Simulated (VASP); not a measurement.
MoSe2:

```
Mo Se
1.0
     9.74432    5.62588    0.00000
    -9.74432    5.62588    0.00000
     0.00000    0.00000   12.74326
Mo Se
24 48
Cartesian
  -1.6241 0.9376 9.5574
  1.6241 0.9376 9.5574
  0.0000 3.7506 9.5574
  -3.2481 1.8753 3.1858
  0.0000 1.8753 3.1858
  3.2481 1.8753 3.1858
  -6.4962 3.7506 9.5574
  -3.2481 3.7506 9.5574
  -4.8722 6.5635 9.5574
  -8.1203 4.6882 3.1858
  -4.8722 4.6882 3.1858
  -1.6241 4.6882 3.1858
  3.2481 3.7506 9.5574
  6.4962 3.7506 9.5574
  4.8722 6.5635 9.5574
  1.6241 4.6882 3.1858
  4.8722 4.6882 3.1858
  8.1203 4.6882 3.1858
  -1.6241 6.5635 9.5574
  1.6241 6.5635 9.5574
  0.0000 9.3765 9.5574
  -3.2481 7.5012 3.1858
  0.0000 7.5012 3.1858
  3.2481 7.5012 3.1858
  -3.2481 1.8753 11.2148
  0.0000 1.8753 11.2148
  3.2481 1.8753 11.2148
  -1.6241 0.9376 4.8431
  1.6241 0.9376 4.8431
  0.0000 3.7506 4.8431
  -3.2481 1.8753 7.9001
  0.0000 1.8753 7.9001
  3.2481 1.8753 7.9001
  -1.6241 0.9376 1.5285
  1.6241 0.9376 1.5285
  0.0000 3.7506 1.5285
  -8.1203 4.6882 11.2148
  -4.8722 4.6882 11.2148
  -1.6241 4.6882 11.2148
  -6.4962 3.7506 4.8431
  -3.2481 3.7506 4.8431
  -4.8722 6.5635 4.8431
  -8.1203 4.6882 7.9001
  -4.8722 4.6882 7.9001
  -1.6241 4.6882 7.9001
  -6.4962 3.7506 1.5285
  -3.2481 3.7506 1.5285
  -4.8722 6.5635 1.5285
  1.6241 4.6882 11.2148
  4.8722 4.6882 11.2148
  8.1203 4.6882 11.2148
  3.2481 3.7506 4.8431
  6.4962 3.7506 4.8431
  4.8722 6.5635 4.8431
  1.6241 4.6882 7.9001
  4.8722 4.6882 7.9001
  8.1203 4.6882 7.9001
  3.2481 3.7506 1.5285
  6.4962 3.7506 1.5285
  4.8722 6.5635 1.5285
  -3.2481 7.5012 11.2148
  0.0000 7.5012 11.2148
  3.2481 7.5012 11.2148
  -1.6241 6.5635 4.8431
  1.6241 6.5635 4.8431
  0.0000 9.3765 4.8431
  -3.2481 7.5012 7.9001
  0.0000 7.5012 7.9001
  3.2481 7.5012 7.9001
  -1.6241 6.5635 1.5285
  1.6241 6.5635 1.5285
  0.0000 9.3765 1.5285
```

- Program: VASP 6.6.1
- Task: relaxation of the atoms
- Functional: PBE
- Potentials or basis: VASP PAW PBE potentials, release 64 (Mo_sv, Se)
- Cutoff: 450 eV
- k mesh: 1 × 1 × 1, shifted
- Occupations: fermi-dirac, width 0.01 eV
- Spin: no spin polarisation

At the start: pressure 7.6 GPa; volume 19.41 Å³/atom.

Where does the relaxation end?

Over 3 steps the energy falls by 4.3 meV/atom at a fixed cell; space group P6_3/mmc (No. 194, to 0.1 Å) before and after.

Step by step:
```tsv
step	energy change (eV)	largest force (eV/Å)	pressure (GPa)
1	0.0000	0.4856	7.65
2	-0.3050	0.0632	5.64
3	-0.3102	0.0021	5.33
```

Final structure:
```
Mo Se
1.0
     9.74432    5.62588    0.00000
    -9.74432    5.62588    0.00000
     0.00000    0.00000   12.74326
Mo Se
24 48
Direct
  0.00000 0.16667 0.75000
  0.16667 0.00000 0.75000
  0.33333 0.33333 0.75000
  0.00000 0.33333 0.25000
  0.16667 0.16667 0.25000
  0.33333 0.00000 0.25000
  0.00000 0.66667 0.75000
  0.16667 0.50000 0.75000
  0.33333 0.83333 0.75000
  0.00000 0.83333 0.25000
  0.16667 0.66667 0.25000
  0.33333 0.50000 0.25000
  0.50000 0.16667 0.75000
  0.66667 0.00000 0.75000
  0.83333 0.33333 0.75000
  0.50000 0.33333 0.25000
  0.66667 0.16667 0.25000
  0.83333 0.00000 0.25000
  0.50000 0.66667 0.75000
  0.66667 0.50000 0.75000
  0.83333 0.83333 0.75000
  0.50000 0.83333 0.25000
  0.66667 0.66667 0.25000
  0.83333 0.50000 0.25000
  0.00000 0.33333 0.88218
  0.16667 0.16667 0.88218
  0.33333 0.00000 0.88218
  0.00000 0.16667 0.38218
  0.16667 0.00000 0.38218
  0.33333 0.33333 0.38218
  0.00000 0.33333 0.61782
  0.16667 0.16667 0.61782
  0.33333 0.00000 0.61782
  0.00000 0.16667 0.11782
  0.16667 0.00000 0.11782
  0.33333 0.33333 0.11782
  0.00000 0.83333 0.88218
  0.16667 0.66667 0.88218
  0.33333 0.50000 0.88218
  0.00000 0.66667 0.38218
  0.16667 0.50000 0.38218
  0.33333 0.83333 0.38218
  0.00000 0.83333 0.61782
  0.16667 0.66667 0.61782
  0.33333 0.50000 0.61782
  0.00000 0.66667 0.11782
  0.16667 0.50000 0.11782
  0.33333 0.83333 0.11782
  0.50000 0.33333 0.88218
  0.66667 0.16667 0.88218
  0.83333 0.00000 0.88218
  0.50000 0.16667 0.38218
  0.66667 0.00000 0.38218
  0.83333 0.33333 0.38218
  0.50000 0.33333 0.61782
  0.66667 0.16667 0.61782
  0.83333 0.00000 0.61782
  0.50000 0.16667 0.11782
  0.66667 0.00000 0.11782
  0.83333 0.33333 0.11782
  0.50000 0.83333 0.88218
  0.66667 0.66667 0.88218
  0.83333 0.50000 0.88218
  0.50000 0.66667 0.38218
  0.66667 0.50000 0.38218
  0.83333 0.83333 0.38218
  0.50000 0.83333 0.61782
  0.66667 0.66667 0.61782
  0.83333 0.50000 0.61782
  0.50000 0.66667 0.11782
  0.66667 0.50000 0.11782
  0.83333 0.83333 0.11782
```

Caveat: the k points lie up to 0.64 Å⁻¹ apart; this functional lacks dispersion, which binds layers or chains, so the pressure and a relaxed spacing across them are unreliable.

Time and hardware: the PBE relaxation behind this (72 atoms in its input) needed 8.3 min (wall time) on 8 MPI ranks of AMD EPYC 7R13 (Zen 3). Command: `mpirun -np 8 vasp_std > vasp.out`. The host was shared with other jobs, which can slow a run.
